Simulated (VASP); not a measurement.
Hf3N2, 5 atoms in the cell. It takes space group C2/m (No. 12, monoclinic). Conventional cell: a = 5.514 Å, b = 3.193 Å, c = 7.450 Å, α = 90.00°, β = 102.67°, γ = 90.00°. Hf (site symmetry m) has 3 N at 2.20 to 2.22 Å and 12 Hf at 2.96 to 3.19 Å within 3.2 Å. Within 2.9 Å of Hf (site symmetry 2/m) lie 6 N at 2.21 to 2.23 Å. Within 2.9 Å of N (site symmetry m) lie 6 Hf at 2.20 to 2.23 Å.  This cell differs from its parent crystal: strain along c alone, the other axes held: -6.0 %, then relaxed in part.

| Item | Value |
| --- | --- |
| Program | VASP 6.6.1 |
| Task | single point |
| Functional | PBEsol |
| Potentials or basis | VASP PAW PBE potentials, release 64 (Hf_pv, N) |
| Cutoff | 520 eV |
| k mesh | 12 × 12 × 12 |
| Occupations | gaussian, width 0.1 eV |
| Spin | no spin polarisation |
| Dipole correction | no |
| Further INCAR settings | ALGO = Normal; EDIFF = 1e-07; NBANDS = 28 |

Potentials or basis: VASP PAW PBE potentials, release 64 (Hf_pv, N).

The run is started by

```console
$ cat potpaw_PBE.64/Hf_pv/POTCAR potpaw_PBE.64/N/POTCAR > POTCAR
$ mpirun -np 1 vasp_std > vasp.out
```

Hardware: 1 thread of AMD EPYC 7R43 64-Core Processor (Zen 3) (shared host).

Task: Estimate the wall time of this run.

Result: It took 2 h on 1 thread of AMD EPYC 7R43 64-Core Processor (Zen 3) (shared host), peak memory 0.91 GiB. Counts: scf iterations 16, k points 476.
